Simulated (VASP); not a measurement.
Set up this calculation in VASP 6.6.1, as the native input.

- Task: single point
- Functional: PBE
- Potentials or basis: VASP PAW PBE potentials, release 64 (P, As)
- Cutoff: 520 eV
- k mesh: 12 × 12 × 8
- Occupations: gaussian, width 0.1 eV
- Spin: no spin polarisation
- Dipole correction: no
- Further INCAR settings: ALGO = Fast; EDIFF = 1e-06; NBANDS = 20

The structure of As3P2 lies in POSCAR:

```
As3P2
1.0
    4.7129064880      0.0000000000      0.0000000000
   -2.3564532440      4.0814967443      0.0000000000
    0.0000000000      0.0000000000      5.7390529220
P As
2 3
Direct
    0.3333333333      0.6666666667      0.1927274999
    0.6666666667      0.3333333333      0.8072725001
    0.0000000000      0.0000000000      0.0000000000
    0.3333333333      0.6666666667      0.7838000222
    0.6666666667      0.3333333333      0.2161999778
```

One way to write it, as run:

INCAR

```
  PREC = Accurate
  ENCUT = 520
  EDIFF = 1E-6
  ISMEAR = 0
  SIGMA = 0.1
  LREAL = F
  LASPH = T
  NELM = 80
  ALGO = Fast
  ISIF = 2
  LWAVE = F
  LCHARG = T
  GGA = PE
  LELF = T
  LVHAR = T
  NBANDS = 20
```

KPOINTS

```
regular mesh
0
Gamma
  12 12 8
```

Potentials or basis: VASP PAW PBE potentials, release 64 (P, As).

The run is started by

```console
$ cat potpaw_PBE.64/P/POTCAR potpaw_PBE.64/As/POTCAR > POTCAR
$ mpirun -np 1 vasp_std > vasp.out
```

It gave:

- Pressure: 0.1 GPa
- Largest force: 0.010 eV/Å
- Band gap on the k mesh: zero (an odd number of electrons rules out a gap without spin polarisation)

Caveat: this functional lacks dispersion, which binds layers or chains, so the pressure and a relaxed spacing across them are unreliable; an odd number of electrons without spin polarisation forces a metal; a magnetic or distorted state may lie lower.

Wall time 3.5 min on 1 thread of Oxide Virtual Turin-like Processor (shared host), peak memory 0.38 GiB.
